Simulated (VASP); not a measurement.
# Fe (P4/nmm) in VASP: a series of runs, part 2 of 2

VASP 6.6.1.

### Step 3. Single point, PBE, non-collinear spin, typed start

The input, INCAR:

```
  PREC = Accurate
  ENCUT = 600
  EDIFF = 1E-6
  ISMEAR = -1
  SIGMA = 0.27211386245988
  LREAL = F
  LASPH = T
  NELM = 200
  ALGO = Normal
  ISIF = 2
  LWAVE = F
  LCHARG = F
  LNONCOLLINEAR = T
  MAGMOM = 0 0 2 0.894 0 1.789
  LORBIT = 11
  LMAXMIX = 4
  GGA = PE
  NBANDS = 28
  GGA_COMPAT = F
```

The input, KPOINTS:

```
regular mesh
0
Gamma
  2 2 2
```

The input, POSCAR:

```
Fe
1.0
    2.8660000000      0.0000000000      0.0000000000
    0.0000000000      2.8660000000      0.0000000000
    0.0000000000      0.0000000000      2.8660000000
Fe
2
Direct
    0.0069783671      0.0000000000      0.0000000000
    0.5200000000      0.5000000000      0.5000000000
```

Potentials or basis: VASP PAW PBE potentials, release 64 (Fe).

Command:

```
$ cat potpaw_PBE.64/Fe/POTCAR > POTCAR
$ mpirun -np 1 vasp_ncl > vasp.out
```

OUTCAR:

```text
PREC = Accurate
   ENCUT = 600
   EDIFF = 1E-6
   ISMEAR = -1
   LREAL = F
   LASPH = T
   NELM = 200
   ISIF = 2
   LNONCOLLINEAR = T
   LORBIT = 11
   GGA = PE

 ion  position               nearest neighbor table
   1  0.007  0.000  0.000-   2 2.46   2 2.46   2 2.46   2 2.46   2 2.50   2 2.50   2 2.50   2 2.50

   2  0.520  0.500  0.500-   1 2.46   1 2.46   1 2.46   1 2.46   1 2.50   1 2.50   1 2.50   1 2.50

  LATTYP: Found a simple cubic cell.
 ALAT       =     2.8660000000

  Lattice vectors:

 A1 = (   2.8660000000,   0.0000000000,   0.0000000000)
 A2 = (   0.0000000000,   2.8660000000,   0.0000000000)
 A3 = (   0.0000000000,   0.0000000000,   2.8660000000)

Analysis of symmetry for initial positions (statically):
=====================================================================
 Subroutine PRICEL returns:
 Original cell was already a primitive cell.

 Routine SETGRP: Setting up the symmetry group for a
 simple cubic supercell.

 Subroutine GETGRP returns: Found 16 space group operations
 (whereof  8 operations were pure point group operations)
 out of a pool of 48 trial point group operations.

The static configuration has the point symmetry C_4v.
 The point group associated with its full space group is D_4h.

Analysis of symmetry for dynamics (positions and initial velocities):
=====================================================================
 Subroutine PRICEL returns:
 Original cell was already a primitive cell.

 Routine SETGRP: Setting up the symmetry group for a
 simple cubic supercell.

 Subroutine GETGRP returns: Found 16 space group operations
 (whereof  8 operations were pure point group operations)
 out of a pool of 48 trial point group operations.

The dynamic configuration has the point symmetry C_4v.
 The point group associated with its full space group is D_4h.

Analysis of structural, dynamic, and magnetic symmetry:
=====================================================================
 Subroutine PRICEL returns:
 Original cell was already a primitive cell.

 Routine SETGRP: Setting up the symmetry group for a
 simple cubic supercell.

 Subroutine GETGRP returns: Found  1 space group operations
 (whereof  1 operations were pure point group operations)
 out of a pool of 48 trial point group operations.

The overall configuration has the point symmetry C_1 .

 Subroutine INISYM returns: Found  1 space group operations
 (whereof  1 operations are pure point group operations),
 and found     1 'primitive' translations

----------------------------------------------------------------------------------------

                                     Primitive cell

  volume of cell :      23.5412

  direct lattice vectors                    reciprocal lattice vectors
     2.866000000  0.000000000  0.000000000     0.348918353  0.000000000  0.000000000
     0.000000000  2.866000000  0.000000000     0.000000000  0.348918353  0.000000000
     0.000000000  0.000000000  2.866000000     0.000000000  0.000000000  0.348918353

  length of vectors
     2.866000000  2.866000000  2.866000000     0.348918353  0.348918353  0.348918353

  position of ions in fractional coordinates (direct lattice)
     0.006978367  0.000000000  0.000000000
     0.520000000  0.500000000  0.500000000
[... 59 lines left out ...]
   NELM   =    200;   NELMIN=  2; NELMDL= -5     # of ELM steps
   EDIFF  = 0.1E-05   stopping-criterion for ELM
   LREAL  =      F    real-space projection
   EDIFFG = 0.1E-04   stopping-criterion for IOM
   NSW    =      0    number of steps for IOM
   IBRION =     -1    ionic relax: 0-MD 1-quasi-New 2-CG
   NFREE  =      0    steps in history (QN), initial steepest desc. (CG)
   ISIF   =      2    stress and relaxation
   ISYM   =      2    0-nonsym 1-usesym 2-fastsym
   POTIM  = 0.5000    time-step for ionic-motion
   TEBEG  =    0.0;   TEEND  =   0.0 temperature during run
   PSTRESS=    0.0 pullay stress
   NELECT =      16.0000    total number of electrons
   NUPDOWN=      -1.0000    fix difference up-down
   EMIN   =  10.00;   EMAX   =-10.00  energy-range for DOS
   EFERMI =   0.00;   METHOD = LEGACY
   ISMEAR =    -1;   SIGMA  =   0.27  broadening in eV -4-tet -1-fermi 0-gaus
   EFERMI_NEDOS =   21; number of points for ismear=-14 and -15
   IALGO  =     38    algorithm
   IMIX   =      4    mixing-type and parameters
     AMIX     =   0.40;   BMIX     =  1.00
     AMIX_MAG =   1.60;   BMIX_MAG =  1.00
  volume/ion in A,a.u.               =      11.77        79.43
  Fermi-wavevector in a.u.,A,eV,Ry     =   1.439368  2.720012 28.188298  2.071781
  Thomas-Fermi vector in A             =   2.558232
   LORBIT       =     11    0 simple, 1 ext, 2 COOP (PROOUT), +10 PAW based schemes
   GGA     = PE    functional components
   LHFCALC =     F    Hartree Fock is set to
   AEXX    =    0.0000 exact exchange contribution
   IVDW    =     0    specifies the selected vdW correction
   LEPSILON=     F    determine dielectric tensor
   LRPA    =     F    only Hartree local field effects (RPA)
  energy-cutoff  :      600.00
  volume of cell :       23.54
 maximum number of plane-waves:      1680
 NGX is ok and might be reduce to    24

 number of electron      15.9999994 magnetization       1.0064602     -0.0017489      4.2489436

 number of electron      15.9999994 magnetization       1.0604441      0.0007946      4.5125224

 Free energy of the ion-electron system (eV)
  ---------------------------------------------------
  ext. energy  EPLUGINS =         0.00000000
  ---------------------------------------------------
  free energy    TOTEN  =       -14.97891239 eV

  energy without entropy =      -13.96829131  energy(sigma->0) =      -14.47360185

 E-fermi :   5.8755     XC(G=0): -12.9011

 val. band max:        5.8394089608   @ k =   0.5000   0.0000   0.0000
 cond. band min:       6.0677021888   @ k =   0.0000   0.5000   0.5000
 fundamental gap:      0.2282932280
 Fermi energy:         5.8754778526

 k-point     1 :       0.0000    0.0000    0.0000
  band No.  band energies     occupation
      1      -2.9807      1.00000
      2      -2.3527      1.00000
      3       0.8896      1.00000
      4       0.8954      1.00000
      5       2.8246      0.99999
      6       2.8289      0.99999
[... 237 lines left out ...]
     27      14.7926      0.00000
     28      14.7926      0.00000

------------------------ aborting loop because EDIFF is reached ----------------------------------------

  FORCE on cell =-STRESS in cart. coord.  units (eV):
  Direction    XX          YY          ZZ          XY          YZ          ZX
  --------------------------------------------------------------------------------------
  -------------------------------------------------------------------------------------
  Total        1.4623874      1.5089567      1.5084748      0.0000064      0.0000167      0.0000408
  in kB       99.5278162    102.6972495    102.6644513      0.0004356      0.0011367      0.0027750
  external PRESSURE =     101.6298390 kB  Pullay stress =       0.0000000 kB

 VOLUME and BASIS-vectors are now :
 -----------------------------------------------------------------------------
  energy-cutoff  :      600.00
  volume of cell :       23.54
      direct lattice vectors                 reciprocal lattice vectors
     2.866000000  0.000000000  0.000000000     0.348918353  0.000000000  0.000000000
     0.000000000  2.866000000  0.000000000     0.000000000  0.348918353  0.000000000
     0.000000000  0.000000000  2.866000000     0.000000000  0.000000000  0.348918353

 POSITION                                       TOTAL-FORCE (eV/Angst)
 -----------------------------------------------------------------------------------
      0.02000      0.00000      0.00000         0.086124      0.000004     -0.000008
      1.49032      1.43300      1.43300        -0.086124     -0.000004      0.000008
 -----------------------------------------------------------------------------------
    total drift:                                0.000037      0.000005     -0.000006

  FREE ENERGIE OF THE ION-ELECTRON SYSTEM (eV)
  ---------------------------------------------------
  free  energy   TOTEN  =       -14.9789123889 eV

  energy  without entropy=      -13.9682913094  energy(sigma->0) =      -14.47360185

 total charge

# of ion       s       p       d       tot
------------------------------------------
    1        0.469   0.503   6.246   7.218
    2        0.469   0.503   6.246   7.218
--------------------------------------------------
tot          0.938   1.006  12.492  14.437

 magnetization (x)

# of ion       s       p       d       tot
------------------------------------------
    1       -0.002   0.024   0.240   0.262
    2        0.005   0.029   0.726   0.760
--------------------------------------------------
tot          0.004   0.053   0.966   1.022

 magnetization (y)

# of ion       s       p       d       tot
------------------------------------------
    1        0.000   0.000   0.000   0.000
    2        0.000   0.000   0.000   0.000
--------------------------------------------------
tot          0.000   0.000   0.001   0.001

 magnetization (z)

# of ion       s       p       d       tot
------------------------------------------
    1        0.009   0.113   2.111   2.233
    2        0.007   0.111   1.997   2.116
--------------------------------------------------
tot          0.016   0.224   4.109   4.349
```

Wall time 44 s (1 thread of Intel Xeon 8481C, shared host); peak memory 0.2 GiB.

Results:

* Free energy: -14.9789 eV
* Pressure: 10.2 GPa
* Largest force: 0.086 eV/Å
* Band gap on the k mesh: zero (bands 16 and 17 overlap by 0.43 eV)
* Net moment: 4.64 μB per cell
* Valence electrons inside the program's atomic spheres: Fe 7.22

Forces on the atoms (eV/Å):
```
Fe   0.086  0.000  0.000
Fe  -0.086  0.000  0.000
```

Stress tensor (GPa, compression positive):
```
 9.95  0.00  0.00
 0.00 10.27  0.00
 0.00  0.00 10.27
```

Levels at points of the mesh, in eV from the Fermi level:
| k point | band 13 | band 14 | band 15 | band 16 | band 17 | band 18 | band 19 | band 20 |
| --- | --- | --- | --- | --- | --- | --- | --- | --- |
| (0.00, 0.00, 0.00) | -0.63 | -0.63 | -0.05 | -0.05 | -0.04 | 1.38 | 1.40 | 1.94 |
| (0.50, 0.00, 0.00) | -1.03 | -0.75 | -0.24 | -0.24 | -0.23 | -0.23 | -0.23 | -0.04 |
| (0.00, 0.50, 0.00) | -0.92 | -0.92 | -0.25 | -0.25 | -0.21 | -0.21 | -0.13 | -0.13 |
| (0.00, 0.00, 0.50) | -0.92 | -0.92 | -0.25 | -0.25 | -0.21 | -0.21 | -0.13 | -0.13 |
| (0.50, 0.50, 0.00) | -0.11 | -0.11 | 0.20 | 0.20 | 0.48 | 0.48 | 1.25 | 1.25 |
| (0.00, 0.50, 0.50) | -0.12 | -0.12 | 0.19 | 0.19 | 0.49 | 0.49 | 1.23 | 1.23 |
| (0.50, 0.00, 0.50) | -0.11 | -0.11 | 0.20 | 0.20 | 0.48 | 0.48 | 1.25 | 1.25 |
| (0.50, 0.50, 0.50) | -1.07 | -1.07 | -1.07 | -1.07 | 1.68 | 1.68 | 1.68 | 1.68 |

Moments on the atoms (μB; x, y, z):
```
Fe  0.26 0.00 2.23
Fe  0.76 0.00 2.12
```

Caveat: the k points lie up to 1.10 Å⁻¹ apart, too coarse for converged energies, forces and pressures; so wide a smearing shifts energies and pressures.

### Step 4. Single point, PBE, non-collinear spin, typed start

The input, INCAR:

```
SYSTEM = Fe
PREC = Accurate
ENCUT = 600
EDIFF = 1E-6
ISMEAR = -1
SIGMA = 0.27211386245988
LREAL = .False.
LASPH = .True.
NELM = 200
ALGO = Normal
ISIF = 2
LWAVE = .False.
LCHARG = .False.
LNONCOLLINEAR = .True.
MAGMOM = -0.743 0 1.857 1.487 0 1.338
LORBIT = 11
LMAXMIX = 4
GGA = PE
NBANDS = 28
GGA_COMPAT = .False.
```

The input, KPOINTS:

```
Automatic mesh
0
Gamma
  2 2 2
  0 0 0
```

POSCAR is that of step 3.

Command:

```
$ cat potpaw_PBE.64/Fe/POTCAR > POTCAR
$ mpirun -np 1 vasp_ncl > vasp.out
```

It took 39 s on 1 thread of Intel Xeon (Emerald Rapids), shared host; peak memory 0.2 GiB.

The run converged. Its results:

```
Free energy                                           : -14.9754 eV
Pressure                                              : 9.0 GPa
Largest force                                         : 0.134 eV/Å
Band gap on the k mesh                                : zero (bands 16 and 17 overlap by 0.61 eV)
Net moment                                            : 4.13 μB per cell
Valence electrons inside the program's atomic spheres : Fe 7.21
```

Forces on the atoms (eV/Å):
```
Fe   0.134  0.000  0.000
Fe  -0.134  0.000  0.000
```

Stress tensor (GPa, compression positive):
```
8.76 0.00 0.00
0.00 9.04 0.00
0.00 0.00 9.04
```

Levels at points of the mesh, in eV from the Fermi level:
| k point | band 12 | band 13 | band 14 | band 15 | band 16 | band 17 | band 18 | band 19 |
| --- | --- | --- | --- | --- | --- | --- | --- | --- |
| (0.00, 0.00, 0.00) | -1.00 | -1.00 | -1.00 | 0.20 | 0.20 | 0.21 | 1.22 | 1.23 |
| (0.50, 0.00, 0.00) | -1.26 | -1.06 | -0.82 | -0.29 | -0.29 | -0.28 | -0.28 | -0.27 |
| (0.00, 0.50, 0.00) | -1.34 | -0.96 | -0.96 | -0.30 | -0.30 | -0.26 | -0.26 | -0.18 |
| (0.00, 0.00, 0.50) | -1.34 | -0.96 | -0.96 | -0.30 | -0.30 | -0.26 | -0.26 | -0.18 |
| (0.50, 0.50, 0.00) | -1.15 | -0.09 | -0.09 | 0.33 | 0.33 | 0.40 | 0.40 | 1.10 |
| (0.00, 0.50, 0.50) | -1.15 | -0.10 | -0.10 | 0.32 | 0.32 | 0.41 | 0.41 | 1.08 |
| (0.50, 0.00, 0.50) | -1.15 | -0.09 | -0.09 | 0.33 | 0.33 | 0.40 | 0.40 | 1.10 |
| (0.50, 0.50, 0.50) | -2.02 | -1.14 | -1.14 | -1.14 | -1.14 | 1.63 | 1.63 | 1.63 |

Moments on the atoms (μB; x, y, z):
```
Fe  -0.60  0.00  2.19
Fe   1.51  0.00  1.70
```

Caveat: the k points lie up to 1.10 Å⁻¹ apart, too coarse for converged energies and pressures of a metal; so wide a smearing shifts energies and pressures.

The gap in the log of VASP goes by the Fermi energy; the results here count the filled bands.